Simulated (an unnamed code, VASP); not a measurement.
## GaN: VASP beside the unnamed code

File INCAR:

```
PREC     = Accurate       # precision mode
ENCUT    = 520            # plane-wave cutoff, eV
EDIFF    = 1E-6           # SCF threshold, eV
ISMEAR   = 0              # smearing method
SIGMA    = 0.05           # smearing width, eV
LREAL    = F              # projectors in reciprocal space
LASPH    = T              # aspherical terms in the spheres
NELM     = 120            # most SCF steps
ALGO     = Normal         # electronic algorithm
ISIF     = 2              # what is computed and relaxed
LWAVE    = F              # write WAVECAR
LCHARG   = F              # write CHGCAR
LDIPOL   = T            
IDIPOL   = 3            
DIPOL    = 0.5 0.5 0.374
GGA      = PE             # functional
IVDW     = 12             # dispersion correction
NBANDS   = 26             # bands
GGA_COMPAT= F            
NELMDL   = -8
```

Contents of KPOINTS:

```
Automatic mesh
0
Gamma
  9 9 1
```

The input POSCAR:

```
GaN
1.0
    3.2065728721      0.0000000000      0.0000000000
   -1.6032864360      2.7769735663      0.0000000000
    0.0000000000      0.0000000000     17.5000000000
Ga N
2 2
Direct
    0.3333333333      0.6666666667      0.2571428571
    0.3333333333      1.0000000000      0.4914285714
    0.6666666667      0.3333333333      0.2571428571
    0.6666666667      0.6666666667      0.4914285714
```

Input for the unnamed code:

```yaml
crystal:
  lattice:
    - [3.2065728721, 0.0, 0.0]
    - [-1.603286436, 2.7769735663, 0.0]
    - [0.0, 0.0, 17.5]
  atoms:
    - { symbol: Ga, position: [0.3333333333, 0.6666666667, 0.2571428571] }
    - { symbol: "N", position: [0.6666666667, 0.3333333333, 0.2571428571] }
    - { symbol: Ga, position: [0.3333333333, 1.0, 0.4914285714] }
    - { symbol: "N", position: [0.6666666667, 0.6666666667, 0.4914285714] }
basis:
  ecutwfc: 420
kpoints:
  mp_grid: { grid: [9, 9, 1] }
hamiltonian:
  xc: pbe
  pseudopotentials: { kind: paw, paw: { folder: soft_1 } }
  dispersion: d3bj
scf:
  occupations: { method: gaussian, width: 0.05 }
output:
  forces: true
  eigenvalues: true
efield:
  axis: 3
  dipole_correction: true
  ramp_width: 0.04
```

Alike in both runs: task single point; functional PBE; dispersion D3(BJ); k mesh 9 × 9 × 1; occupations gaussian, width 0.05 eV; no spin polarisation.

```csv
,VASP,unnamed code
version,VASP 6.6.1,unnamed code
potentials or method,"VASP PAW PBE potentials, release 64 (Ga_d, N)","scalar-relativistic, plane waves, PAW"
plane-wave cutoff (eV),520,420
valence electrons in the cell,36,36
```

```tsv
	VASP	unnamed code	unnamed code less VASP
gap on the k mesh at the Fermi level (eV)	1.82	1.82	0.000
least direct gap on the mesh (eV)	2.18	2.16	-0.012
rms of the force components (eV/Å)	0.032	0.032	+0.0002
```

How long it took:

- unnamed code: 17 s of wall time on 1 thread of an Arm Neoverse V1, started by `dft run input.yaml --threads 1 --pin off --max-ram 3072MiB --backend cpu --events-out ev --progress --plain --runs-dir out`.

Each run was timed once on a shared host, so it is rough. A time includes anything else that the run computed. The unnamed code was a development build. These times show the scale of the cost.
